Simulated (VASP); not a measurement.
Set up this calculation in VASP 6.6.1, as the native input.

```
Task                               : single point
Functional                         : HSE06
Potentials or basis                : VASP PAW PBE potentials, release 64 (Mg, P, Sn_d)
Cutoff                             : 520 eV
k mesh                             : 4 × 4 × 4
Occupations                        : gaussian, width 0.01 eV
Spin                               : no spin polarisation
Dipole correction                  : no
Grid for exact exchange (PRECFOCK) : Normal
Further INCAR settings             : ALGO = Normal; EDIFF = 1e-07; NBANDS = 21
Share of exact exchange            : 0.25
Screening parameter                : 0.2079 1/Å
```

MgSnP2:

```
Mg P Sn
1.0
     4.08476    0.01511    0.00000
     0.01511    4.08476    0.00000
     0.00000    0.00000    5.96985
Mg P Sn
1 2 1
Direct
  0.00000 0.00000 0.00000
  0.00000 0.50000 0.24852
  0.50000 0.00000 0.75148
  0.50000 0.50000 0.50000
```

This cell differs from its parent crystal: shear xy strain +0.7%.

The input as run:

POSCAR

```
MgSnP2
1.0
    4.0847604008      0.0151136135      0.0000000000
    0.0151136135      4.0847604008      0.0000000000
    0.0000000000      0.0000000000      5.9698509217
Mg P Sn
1 2 1
Direct
    0.0000000000      0.0000000000      0.0000000000
    0.0000000000      0.5000000000      0.2485162052
    0.5000000000      0.0000000000      0.7514837948
    0.5000000000      0.5000000000      0.5000000000
```

INCAR.step1

```
PREC     = Accurate       # precision mode
ENCUT    = 520            # plane-wave cutoff, eV
EDIFF    = 1E-5           # SCF threshold, eV
ISMEAR   = 0              # smearing method
SIGMA    = 0.01           # smearing width, eV
LREAL    = False          # projectors in reciprocal space
LASPH    = True           # aspherical terms in the spheres
NELM     = 100            # most SCF steps
ALGO     = Normal         # electronic algorithm
ISIF     = 2              # what is computed and relaxed
LWAVE    = True           # write WAVECAR
NBANDS   = 21             # bands
GGA      = PE             # functional
```

INCAR.step2

```
PREC     = Accurate       # precision mode
ENCUT    = 520            # plane-wave cutoff, eV
EDIFF    = 1E-7           # SCF threshold, eV
ISMEAR   = 0              # smearing method
SIGMA    = 0.01           # smearing width, eV
LREAL    = False          # projectors in reciprocal space
LASPH    = True           # aspherical terms in the spheres
NELM     = 100            # most SCF steps
ALGO     = Normal         # electronic algorithm
ISIF     = 2              # what is computed and relaxed
LWAVE    = False          # write WAVECAR
LCHARG   = True           # write CHGCAR
GGA      = PE             # functional
LHFCALC  = True           # exact exchange
HFSCREEN = 0.2079         # screening, 1/A
PRECFOCK = Normal       
LELF     = True           # ELF
LVHAR    = True         
NBANDS   = 21             # bands
ISTART   = 1
```

KPOINTS

```
regular mesh
0
Gamma
  4 4 4
```

Potentials or basis: VASP PAW PBE potentials, release 64 (Mg, P, Sn_d).

Launch:

```bash
$ cat potpaw_PBE.64/Mg/POTCAR potpaw_PBE.64/P/POTCAR potpaw_PBE.64/Sn_d/POTCAR > POTCAR
$ cp INCAR.step1 INCAR
$ mpirun -np 1 vasp_std > vasp.out
$ cp INCAR.step2 INCAR
$ mpirun -np 1 vasp_std > vasp.out
```

It gave:

```
Pressure               : -0.4 GPa
Largest force          : 0.087 eV/Å
Band gap on the k mesh : 1.39 eV
```

Caveat: the cell differs from its parent crystal (shear xy strain +0.7%); the PAW data sets were made with another functional, which shifts forces and pressure a little; spin-orbit coupling is left out, which moves the levels of the heavy elements.

Wall time 34 min on 1 thread of Intel(R) Xeon(R) Platinum 8488C (Sapphire Rapids), with other jobs on the host, peak memory 0.37 GiB.
